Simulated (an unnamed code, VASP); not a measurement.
## Two plane-wave programs on InSe2

Contents of INCAR:

```
PREC = Accurate
ENCUT = 520
EDIFF = 1E-7
ISMEAR = 0
SIGMA = 0.1
LREAL = F
LASPH = T
NELM = 60
ALGO = Fast
ISIF = 2
LWAVE = F
LCHARG = F
GGA = PS
NBANDS = 34
```

Contents of KPOINTS:

```
Automatic mesh
0
Gamma
  8 8 4
```

The input POSCAR:

```
InSe2
1.0
    3.9270757533     -0.0518420432      0.0414956638
   -0.0518420432      3.8601552368      0.0138576913
    0.1025565645      0.0342492945      9.6935395270
In Se
2 4
Direct
    0.0207369997      0.5039957392      0.7064070105
    0.5041949102      0.0298992359      0.2829245330
   -0.0061395236      0.5209272203      0.3768776956
    0.4822992083      0.0548078754      0.6293459235
   -0.0215138425     -0.0364804405      0.0043115832
    0.4989402611      0.4646776662     -0.0147760375
```

Input for the unnamed code:

```yaml
crystal:
  lattice:
    - [3.9270757533, -0.0518420432, 0.0414956638]
    - [-0.0518420432, 3.8601552368, 0.0138576913]
    - [0.1025565645, 0.0342492945, 9.693539527]
  atoms:
    - { symbol: In, position: [0.0207369997, 0.5039957392, 0.7064070105] }
    - { symbol: In, position: [0.5041949102, 0.0298992359, 0.282924533] }
    - { symbol: Se, position: [-0.0061395236, 0.5209272203, 0.3768776956] }
    - { symbol: Se, position: [0.4822992083, 0.0548078754, 0.6293459235] }
    - { symbol: Se, position: [-0.0215138425, -0.0364804405, 0.0043115832] }
    - { symbol: Se, position: [0.4989402611, 0.4646776662, -0.0147760375] }
basis:
  ecutwfc: 420
kpoints:
  mp_grid: { grid: [8, 8, 4] }
hamiltonian:
  xc: pbesol
scf:
  occupations: { method: gaussian, width: 0.1 }
output:
  forces: true
  stress: true
  eigenvalues: true
```

Change from the starting cell: all atoms moved at random (sigma 0.1 Å), cell strained at random (1 %).

Alike in both runs: task single point; functional PBEsol; k mesh 8 × 8 × 4; occupations gaussian, width 0.1 eV; no spin polarisation.

|  | VASP | unnamed code |
| --- | --- | --- |
| version | VASP 6.6.1 | unnamed code |
| potentials or method | VASP PAW PBE potentials, release 64 (In_d, Se), cutoff 520 eV | scalar-relativistic, plane waves, PAW |
| valence electrons in the cell | 50 | 90 |

```csv
,VASP,unnamed code,unnamed code less VASP
gap on the k mesh at the Fermi level (eV),none,none,-
pressure (GPa),-3.2,-3.3,-0.06
"traceless stress, the component that is largest in VASP (GPa)",-1.16,-1.18,-0.021
rms of the force components (eV/Å),0.276,0.274,-0.0018
```

VASP's potentials were made for PBE, not for PBEsol. Atom by atom the forces differ by 0.003 eV/Å (rms over components). A gap of «none» marks a metal or a gap that the smearing closes. VASP's potentials hold 50 valence electrons a cell and the unnamed code's 90, so a difference there can come from the potentials and not from the codes.

Time and hardware:

- unnamed code: 51 s of wall time on 1 thread of an Intel Xeon 6975P-C (Granite Rapids), started by `dft run input.yaml --threads 1 --pin off --max-ram 2560MiB --backend cpu --events-out ev --progress --plain --runs-dir out`.

Each run was timed once on a shared host, so it is rough. A time includes anything else that the run computed. The unnamed code was a development build. These times show the scale of the cost.
